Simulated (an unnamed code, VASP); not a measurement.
One calculation of Na4MgCo2O6, two programs

INCAR

```
SYSTEM = Na4MgCo2O6
  PREC = Accurate
  ENCUT = 520
  EDIFF = 1E-8
  ISMEAR = -1
  SIGMA = 0.02
  LREAL = .False.
  LASPH = .True.
  NELM = 150
  ALGO = Normal
  ISIF = 2
  LWAVE = .False.
  LCHARG = .False.
  ISPIN = 2
  MAGMOM = 0 0 0 0 0 4 4 0 0 0 0 0 0
  LORBIT = 11
  LMAXMIX = 4
  GGA = PE
  LEFG = .True.
  NBANDS = 58
  KPAR = 4
```

The input KPOINTS:

```
regular mesh
0
Gamma
  5 5 4
  0 0 0
```

File POSCAR:

```
Na4MgCo2O6
1.0
    5.9900858577      0.0000000000      0.0000000000
   -2.6585318495      5.3734114788      0.0000000000
   -2.5727068328     -1.5143921008      5.3305115818
Na Mg Co O
4 1 2 6
Direct
    0.1230962900      0.2876105200      0.4765108900
    0.8511832800      0.7315584100      0.4639378100
    0.3479420200      0.8224755200      0.3646170700
    0.0120159200      0.1298025500      0.9614919900
    0.6889072300      0.4154419000      0.7721097900
    0.5902620300      0.2309424900      0.1614789400
    0.4012496900      0.7545545300      0.8611395300
    0.3625882000      0.0700120400      0.7895619400
    0.8927146100      0.4931793200      0.1636984800
    0.4306325500      0.2505445500      0.3497219500
    0.0490672600      0.4867746000      0.7668836700
    0.6005828200      0.7074311800      0.7209164400
    0.6622580700      0.9446723600      0.2074554800
```

Input for the unnamed code:

```yaml
crystal:
  lattice:
    - [5.9900858577, 0.0, 0.0]
    - [-2.6585318495, 5.3734114788, 0.0]
    - [-2.5727068328, -1.5143921008, 5.3305115818]
  atoms:
    - { symbol: Na, position: [0.12309629, 0.28761052, 0.47651089] }
    - { symbol: Na, position: [0.85118328, 0.73155841, 0.46393781] }
    - { symbol: Na, position: [0.34794202, 0.82247552, 0.36461707] }
    - { symbol: Na, position: [0.01201592, 0.12980255, 0.96149199] }
    - { symbol: Mg, position: [0.68890723, 0.4154419, 0.77210979] }
    - { symbol: Co, position: [0.59026203, 0.23094249, 0.16147894], spin: 4.0 }
    - { symbol: Co, position: [0.40124969, 0.75455453, 0.86113953], spin: 4.0 }
    - { symbol: O, position: [0.3625882, 0.07001204, 0.78956194] }
    - { symbol: O, position: [0.89271461, 0.49317932, 0.16369848] }
    - { symbol: O, position: [0.43063255, 0.25054455, 0.34972195] }
    - { symbol: O, position: [0.04906726, 0.4867746, 0.76688367] }
    - { symbol: O, position: [0.60058282, 0.70743118, 0.72091644] }
    - { symbol: O, position: [0.66225807, 0.94467236, 0.20745548] }
magnetization:
  spin_polarized: true
kpoints:
  mp_grid: { grid: [5, 5, 4] }
scf:
  occupations: { method: fermi_dirac, width: 0.02 }
hamiltonian:
  xc: pbe
  pseudopotentials: { kind: paw }
output:
  forces: true
  stress: true
  populations: true
  efg:
    quadrupole_moments_barn: { Na: 0.104, Mg: 0.1994, Co: 0.42, O: -0.02558 }
    contact_densities: true
```

Alike in both runs: task electric field gradients; functional PBE; k mesh 5 × 5 × 4; occupations fermi-dirac, width 0.02 eV; collinear spin.

|  | VASP | unnamed code |
| --- | --- | --- |
| version | VASP 6.6.1 | unnamed code |
| potentials or method | VASP PAW PBE potentials, release 64 (Na_pv, Mg, Co, O) | plane-wave PAW, scalar-relativistic |
| plane-wave cutoff (eV) | 520 | 420 |
| valence electrons in the cell | 84 | 116 |

|  | VASP | unnamed code | unnamed code less VASP |
| --- | --- | --- | --- |
| pressure (GPa) | 0.0 | 0.1 | +0.12 |
| traceless stress, the component that is largest in VASP (GPa) | 0.26 | 0.27 | +0.012 |
| rms of the force components (eV/Å) | 0.048 | 0.043 | -0.0044 |
| net moment per atom (μB) | 0.62 | 0.62 | 0.000 |
| size of the moment on the site where the two differ most (μB) | 2.74 | 2.53 | -0.212 |
| size of Vzz on the site where it differs most (V/Å²) | 116.9 | 109.1 | -7.82 |

Site moments also hang on the region over which each program counts them. Atom by atom the forces differ by 0.012 eV/Å (rms over components). One of these differences is far larger than is usual between the two programs; its cause wasn't traced. VASP's potentials hold 84 valence electrons a cell and the unnamed code's 116, so a difference there can come from the potentials and not from the codes. The unnamed code's warnings: given moment on shells, stability check not made.

Run times:

- unnamed code: 5.8 min of wall time on 1 thread of an Intel Xeon Platinum 8259CL (Skylake/Cascade Lake), started by `dft run input.yaml --threads 1 --pin off --max-ram 3072MiB --backend cpu --events-out ev --progress --plain --runs-dir out`.

Each run was timed once on a shared host, so it is rough. A time includes anything else that the run computed. The unnamed code was a development build.
